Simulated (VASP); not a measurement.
# Al2O3 (P-6m2) in VASP: a series of runs

Al2O3 is run at these levels: LDA; tasks: single point.

Everything below comes from runs of VASP 6.6.1. Logs are shortened: lines on timing, memory, paths and dates and some standing lists are left out, and cuts for length are marked.

### 1 The cell of the first run

The structure is hexagonal, space group P-6m2 (No. 187). The conventional cell has a = 2.671 Å, b = 2.671 Å, c = 10.547 Å, α = 90.00°, β = 90.00°, γ = 120.00°. Al (site symmetry 3m) has 6 O at 1.72 to 2.19 Å within 2.3 Å. Within 2.3 Å of O (site symmetry 3m) lie 3 Al at 1.72 Å. O (site symmetry -6m2) has 6 Al at 2.19 Å and 12 O at 2.67 to 2.77 Å within 2.9 Å.

### 2 Single point, LDA

Contents of INCAR:

```
PREC = Accurate
ENCUT = 1340
EDIFF = 1E-6
ISMEAR = 0
SIGMA = 0.05
LREAL = False
LASPH = True
NELM = 120
ALGO = Normal
ISIF = 2
LWAVE = False
LCHARG = False
NBANDS = 20
GGA_COMPAT = False
```

Contents of KPOINTS:

```
Automatic mesh
0
Gamma
  12 12 4
```

Contents of POSCAR:

```
Al2O3
1.0
    2.6707617509      0.0000000000      0.0000000000
   -1.3353808755      2.3129475238      0.0000000000
    0.0000000000      0.0000000000     10.5470742869
Al O
2 3
Direct
    0.0000000000      0.0000000000      0.1469612859
    0.0000000000      0.0000000000      0.8530387141
    0.3333333333      0.6666666667      0.2184227737
    0.6666666667      0.3333333333      0.0000000000
    0.3333333333      0.6666666667      0.7815772263
```

Potentials or basis: VASP PAW LDA potentials, release 64 (Al, O_h).

Run with:

```console
$ cat potpaw_LDA.64/Al/POTCAR potpaw_LDA.64/O_h/POTCAR > POTCAR
$ mpirun -np 1 vasp_std > vasp.out
```

OUTCAR:

```text
PREC = Accurate
   ENCUT = 1340
   EDIFF = 1E-6
   ISMEAR = 0
   LREAL = False
   LASPH = True
   NELM = 120
   ISIF = 2

 ion  position               nearest neighbor table
   1  0.000  0.000  0.147-   3 1.72   3 1.72   3 1.72   4 2.19   4 2.19   4 2.19   2 3.10
   2  0.000  0.000  0.853-   5 1.72   5 1.72   5 1.72   4 2.19   4 2.19   4 2.19   1 3.10
   3  0.333  0.667  0.218-   1 1.72   1 1.72   1 1.72
   4  0.667  0.333  0.000-   1 2.19   2 2.19   1 2.19   2 2.19   1 2.19   2 2.19
   5  0.333  0.667  0.782-   2 1.72   2 1.72   2 1.72

  LATTYP: Found a hexagonal cell.
 ALAT       =     2.6707617509
 C/A-ratio  =     3.9490884139

  Lattice vectors:

 A1 = (   2.6707617509,   0.0000000000,   0.0000000000)
 A2 = (  -1.3353808755,   2.3129475238,   0.0000000000)
 A3 = (   0.0000000000,   0.0000000000,  10.5470742869)

Analysis of symmetry for initial positions (statically):
=====================================================================
 Subroutine PRICEL returns:
 Original cell was already a primitive cell.

 Routine SETGRP: Setting up the symmetry group for a
 hexagonal supercell.

 Subroutine GETGRP returns: Found 12 space group operations
 (whereof 12 operations were pure point group operations)
 out of a pool of 24 trial point group operations.

The static configuration has the point symmetry D_3h.

Analysis of symmetry for dynamics (positions and initial velocities):
=====================================================================
 Subroutine PRICEL returns:
 Original cell was already a primitive cell.

 Routine SETGRP: Setting up the symmetry group for a
 hexagonal supercell.

 Subroutine GETGRP returns: Found 12 space group operations
 (whereof 12 operations were pure point group operations)
 out of a pool of 24 trial point group operations.

The dynamic configuration has the point symmetry D_3h.

 Subroutine INISYM returns: Found 12 space group operations
 (whereof 12 operations are pure point group operations),
 and found     1 'primitive' translations

----------------------------------------------------------------------------------------

                                     Primitive cell
[... 93 lines left out ...]
   LSORBIT =      F    spin-orbit coupling
   LASPH  =      T    aspherical Exc in radial PAW
   ENCUT  = 1340.0 eV  98.49 Ry    9.92 a.u.   7.97  7.97 31.48*2*pi/ulx,y,z
   NELM   =    120;   NELMIN=  2; NELMDL= -5     # of ELM steps
   EDIFF  = 0.1E-05   stopping-criterion for ELM
   LREAL  =      F    real-space projection
   EDIFFG = 0.1E-04   stopping-criterion for IOM
   NSW    =      0    number of steps for IOM
   IBRION =     -1    ionic relax: 0-MD 1-quasi-New 2-CG
   NFREE  =      0    steps in history (QN), initial steepest desc. (CG)
   ISIF   =      2    stress and relaxation
   ISYM   =      2    0-nonsym 1-usesym 2-fastsym
   POTIM  = 0.5000    time-step for ionic-motion
   TEBEG  =    0.0;   TEEND  =   0.0 temperature during run
   PSTRESS=    0.0 pullay stress
   NELECT =      24.0000    total number of electrons
   NUPDOWN=      -1.0000    fix difference up-down
   EMIN   =  10.00;   EMAX   =-10.00  energy-range for DOS
   EFERMI =   0.00;   METHOD = LEGACY
   ISMEAR =     0;   SIGMA  =   0.05  broadening in eV -4-tet -1-fermi 0-gaus
   EFERMI_NEDOS =   21; number of points for ismear=-14 and -15
   IALGO  =     38    algorithm
   IMIX   =      4    mixing-type and parameters
     AMIX     =   0.40;   BMIX     =  1.00
     AMIX_MAG =   1.60;   BMIX_MAG =  1.00
  volume/ion in A,a.u.               =      13.03        87.93
  Fermi-wavevector in a.u.,A,eV,Ry     =   1.173548  2.217685 18.738153  1.377215
  Thomas-Fermi vector in A             =   2.309959
   LORBIT       =      0    0 simple, 1 ext, 2 COOP (PROOUT), +10 PAW based schemes
   GGA     = CA    functional components
   LHFCALC =     F    Hartree Fock is set to
   AEXX    =    0.0000 exact exchange contribution
   IVDW    =     0    specifies the selected vdW correction
   LEPSILON=     F    determine dielectric tensor
   LRPA    =     F    only Hartree local field effects (RPA)
 non-spin polarized calculation
 Gauss-broadening in eV      SIGMA  =   0.05
  energy-cutoff  :     1340.00
  volume of cell :       65.15
 maximum number of plane-waves:      7302
 NGX is ok and might be reduce to    32

 number of electron      24.0000000 magnetization

 Free energy of the ion-electron system (eV)
  ---------------------------------------------------
  ext. energy  EPLUGINS =         0.00000000
  ---------------------------------------------------
  free energy    TOTEN  =       -38.96468014 eV

  energy without entropy =      -38.96468014  energy(sigma->0) =      -38.96468014

 E-fermi :   1.9832     XC(G=0):  -8.7122

 val. band max:        1.6958985270   @ k =   0.0000   0.0000   0.0000
 cond. band min:       6.5343039503   @ k =   0.0000   0.0000   0.0000
 fundamental gap:      4.8384054232
 Fermi energy:         1.9831826750

 k-point     1 :       0.0000    0.0000    0.0000
  band No.  band energies     occupation
      1     -18.0751      2.00000
      2     -17.6533      2.00000
      3     -15.8218      2.00000
      4      -5.1425      2.00000
      5      -2.3364      2.00000
      6      -0.3107      2.00000
[... 541 lines left out ...]
     19      14.5954      0.00000
     20      15.8269      0.00000

 [... further k-points ...]

------------------------ aborting loop because EDIFF is reached ----------------------------------------

  FORCE on cell =-STRESS in cart. coord.  units (eV):
  Direction    XX          YY          ZZ          XY          YZ          ZX
  --------------------------------------------------------------------------------------
  -------------------------------------------------------------------------------------
  Total       11.7319566     11.7319566     -9.0162458     -0.0000000     -0.0000000     -0.0000000
  in kB      288.5015159    288.5015159   -221.7192468     -0.0000000     -0.0000000     -0.0000000
  external PRESSURE =     118.4279284 kB  Pullay stress =       0.0000000 kB

 VOLUME and BASIS-vectors are now :
 -----------------------------------------------------------------------------
  energy-cutoff  :     1340.00
  volume of cell :       65.15
      direct lattice vectors                 reciprocal lattice vectors
     2.670761751  0.000000000  0.000000000     0.374425012  0.216174381  0.000000000
    -1.335380876  2.312947524  0.000000000     0.000000000  0.432348763  0.000000000
     0.000000000  0.000000000 10.547074287     0.000000000  0.000000000  0.094813023

 POSITION                                       TOTAL-FORCE (eV/Angst)
 -----------------------------------------------------------------------------------
      0.00000      0.00000      1.55001        -0.000000      0.000000     -2.747776
      0.00000      0.00000      8.99706        -0.000000      0.000000      2.747776
     -0.00000      1.54197      2.30372         0.000000     -0.000000     -0.084181
      1.33538      0.77098      0.00000        -0.000000      0.000000      0.000000
     -0.00000      1.54197      8.24335         0.000000      0.000000      0.084181
 -----------------------------------------------------------------------------------
    total drift:                                0.000000     -0.000000     -0.000000

  FREE ENERGIE OF THE ION-ELECTRON SYSTEM (eV)
  ---------------------------------------------------
  free  energy   TOTEN  =       -38.9646801423 eV

  energy  without entropy=      -38.9646801423  energy(sigma->0) =      -38.96468014
```

OSZICAR:

```text
N       E                     dE             d eps       ncg     rms          rms(c)
DAV:   1     0.258807014395E+03    0.25881E+03   -0.20095E+04  2280   0.229E+03
DAV:   2    -0.500649566277E+01   -0.26381E+03   -0.25029E+03  3060   0.345E+02
DAV:   3    -0.426785559583E+02   -0.37672E+02   -0.37288E+02  2708   0.134E+02
DAV:   4    -0.436805060350E+02   -0.10020E+01   -0.99912E+00  3196   0.244E+01
DAV:   5    -0.436923497550E+02   -0.11844E-01   -0.11841E-01  2860   0.263E+00    0.134E+01
DAV:   6    -0.391884616281E+02    0.45039E+01   -0.13419E+01  2604   0.266E+01    0.600E+00
DAV:   7    -0.390776174851E+02    0.11084E+00   -0.59991E-01  2664   0.572E+00    0.246E+00
DAV:   8    -0.390046878215E+02    0.72930E-01   -0.35427E-02  3116   0.182E+00    0.128E+00
DAV:   9    -0.389656295576E+02    0.39058E-01   -0.35696E-02  2968   0.173E+00    0.175E-01
DAV:  10    -0.389636795646E+02    0.19500E-02   -0.40506E-03  2968   0.406E-01    0.126E-01
DAV:  11    -0.389636466443E+02    0.32920E-04   -0.59790E-03  2732   0.564E-01    0.111E-01
DAV:  12    -0.389639281070E+02   -0.28146E-03   -0.54031E-04  2844   0.158E-01    0.783E-02
DAV:  13    -0.389645922713E+02   -0.66416E-03   -0.50934E-04  2516   0.152E-01    0.294E-02
DAV:  14    -0.389646500413E+02   -0.57770E-04   -0.49452E-05  3004   0.618E-02    0.129E-02
DAV:  15    -0.389646773670E+02   -0.27326E-04   -0.14151E-05  2796   0.286E-02    0.371E-03
DAV:  16    -0.389646797781E+02   -0.24111E-05   -0.77689E-07  2608   0.584E-03    0.226E-03
DAV:  17    -0.389646801423E+02   -0.36418E-06   -0.23148E-07  2196   0.450E-03
   1 F= -.38964680E+02 E0= -.38964680E+02  d E =-.179726E-17
```

stdout:

```text
POSCAR found type information on POSCAR AlO
 POSCAR found :  2 types and       5 ions
 scaLAPACK will be used
 LDA part: xc-table for (Slater(with rela. corr.)+CA(PZ))
 , standard interpolation
 POSCAR, INCAR and KPOINTS ok, starting setup
 FFT: planning ... GRIDC
 FFT: planning ... GRID_SOFT
 FFT: planning ... GRID
 WAVECAR not read
 entering main loop
```

It took 12 min on 1 thread of AMD EPYC, shared host; peak memory 0.4 GiB.

What came out:

```yaml
Free_energy: -38.9647 eV
Pressure: 11.8 GPa
Largest_force: 2.748 eV/Å
Band_gap_on_the_k_mesh: 4.84 eV
```

Forces in eV/Å, atoms in the order of the input:
```
Al   0.000  0.000 -2.748
Al   0.000  0.000  2.748
O    0.000  0.000 -0.084
O    0.000  0.000  0.000
O    0.000  0.000  0.084
```

Caveat: the stress differs along the axes, from -22 to 29 GPa; forces of over 1 eV/Å act on the atoms, so gaps and moduli don't describe the material at rest. A k mesh can miss the band edges.

### 3 Single point, LDA

Contents of INCAR:

```
SYSTEM = Al2O3
ALGO     = Normal         ! electronic algorithm
EDIFF    = 1E-6           ! SCF threshold, eV
ENCUT    = 1340           ! plane-wave cutoff, eV
GGA      = CA             ! functional
GGA_COMPAT= .FALSE.      
ISIF     = 2              ! what is computed and relaxed
ISMEAR   = 0              ! smearing method
LASPH    = .TRUE.         ! aspherical terms in the spheres
LCHARG   = .FALSE.        ! write CHGCAR
LREAL    = .FALSE.        ! projectors in reciprocal space
LWAVE    = .FALSE.        ! write WAVECAR
NBANDS   = 20             ! bands
NELM     = 120            ! most SCF steps
PREC     = Accurate       ! precision mode
SIGMA    = 0.05           ! smearing width, eV
```

Contents of KPOINTS:

```
k-points
0
G
  12 12 4
  0 0 0
```

Edit POSCAR of step 2 so:

```diff
@@ -2,5 +2,5 @@
 1.0
-    2.6707617509      0.0000000000      0.0000000000
-   -1.3353808755      2.3129475238      0.0000000000
-    0.0000000000      0.0000000000     10.5470742869
+    2.6004456369      0.0000000000      0.0000000000
+   -1.3002228185      2.2520519827      0.0000000000
+    0.0000000000      0.0000000000     11.1251722136
 Al O
```

Potentials or basis: VASP PAW LDA potentials, release 64 (Al, O_h).

Run with:

```console
$ cat potpaw_LDA.64/Al/POTCAR potpaw_LDA.64/O_h/POTCAR > POTCAR
$ mpirun -np 1 vasp_std > vasp.out
```

Run time: 3.8 min. Hardware: 1 thread of Intel Xeon Platinum 8488C (Sapphire Rapids), shared host; peak memory 0.45 GiB.

The run converged. Its results:

```yaml
Free_energy: -37.5982 eV
Pressure: 18.1 GPa
Largest_force: 3.751 eV/Å
Band_gap_on_the_k_mesh: 3.56 eV
```

Forces in eV/Å, atoms in the order of the input:
```
Al   0.000  0.000 -3.751
Al   0.000  0.000  3.751
O    0.000  0.000 -0.127
O    0.000  0.000  0.000
O    0.000  0.000  0.127
```

Stress tensor (GPa, compression positive):
```
 43.06   0.00   0.00
  0.00  43.06   0.00
  0.00   0.00 -31.94
```

Levels at points of the mesh, in eV from the valence-band top:
```
           k point  band 8  band 9  band 10  band 11  band 12  band 13  band 14  band 15  band 16  band 17
(0.00, 0.00, 0.00)   -2.76   -2.75    -2.75     0.00     0.00     3.55     6.71     6.80     9.28     9.68
(0.50, 0.00, 0.00)   -3.76   -3.72    -3.22    -3.17    -1.11     5.37     6.00     7.86     9.34    10.56
(0.00, 0.00, 0.50)   -2.76   -2.75    -2.75     0.00     0.00     3.61     6.06     7.78     8.61    10.08
(0.50, 0.00, 0.50)   -3.76   -3.72    -3.22    -3.17    -1.11     5.38     6.00     7.85     9.34    10.59
```

Caveat: the stress differs along the axes, from -32 to 43 GPa; forces of over 1 eV/Å act on the atoms, so gaps and moduli don't describe the material at rest. A k mesh can miss the band edges.
